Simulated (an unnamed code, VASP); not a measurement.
Cd3O2: VASP beside the unnamed code

```xyz
10
Lattice="1.9316 -3.3471 0.0000 1.9316 3.3471 0.0000 0.0000 0.0000 13.7847" Properties=species:S:1:pos:R:3 pbc="T T T"
Cd    1.9316    2.2311    1.0562
Cd    1.9316   -2.2311    7.9486
Cd    1.9316    0.0014    3.4462
Cd    1.9316    2.2311    5.8361
Cd    1.9316   -0.0014   10.3385
Cd    1.9316   -2.2311   12.7284
O     1.9316    2.2325    3.4462
O     1.9316    0.0000    0.0000
O     1.9316   -2.2325   10.3385
O     1.9316    0.0000    6.8923
```

Change from the starting cell: species swapped into the Zn3N2 type (Cmcm, No. 63).

Alike in both runs: functional PBE; k mesh 5 × 5 × 2; occupations gaussian, width 0.2 eV; no spin polarisation.

The unnamed code relaxed the structure, and its values are those at the end. VASP's run is a single point on that final structure, the one shown.

|  | VASP | unnamed code |
| --- | --- | --- |
| version | VASP 6.6.1 | unnamed code |
| potentials or method | VASP PAW PBE potentials, release 64 (Cd, O) | scalar-relativistic, plane waves, PAW |
| plane-wave cutoff (eV) | 600 | 420 |
| valence electrons in the cell | 96 | 144 |

|  | VASP | unnamed code | unnamed code less VASP |
| --- | --- | --- | --- |
| gap on the k mesh at the Fermi level (eV) | none | none | - |
| pressure (GPa) | 0.8 | 0.2 | -0.59 |
| rms of the force components (eV/Å) | 0.011 | 0.012 | +0.0012 |

A gap of «none» marks a metal or a gap that the smearing closes. VASP's potentials hold 96 valence electrons a cell and the unnamed code's 144, so a difference there can come from the potentials and not from the codes.

The k mesh is coarse, so the values compare programs but aren't converged.

Run times:

|  | VASP | unnamed code |
| --- | --- | --- |
| wall time | not given | 65 s |
| run on | 1 core | 1 thread |
| processor | Intel Xeon 8259CL | Arm Neoverse V2 |
| launch command | `mpirun -np 1 vasp_std > vasp.out` | `dft run input.yaml --threads 1 --pin off --max-ram 2560MiB --backend cpu --events-out ev --progress --plain --runs-dir out` |

Each time is that of a single run on a shared host, so it is rough. The unnamed code's time covers its whole relaxation, of 4 steps. The unnamed code was a development build.
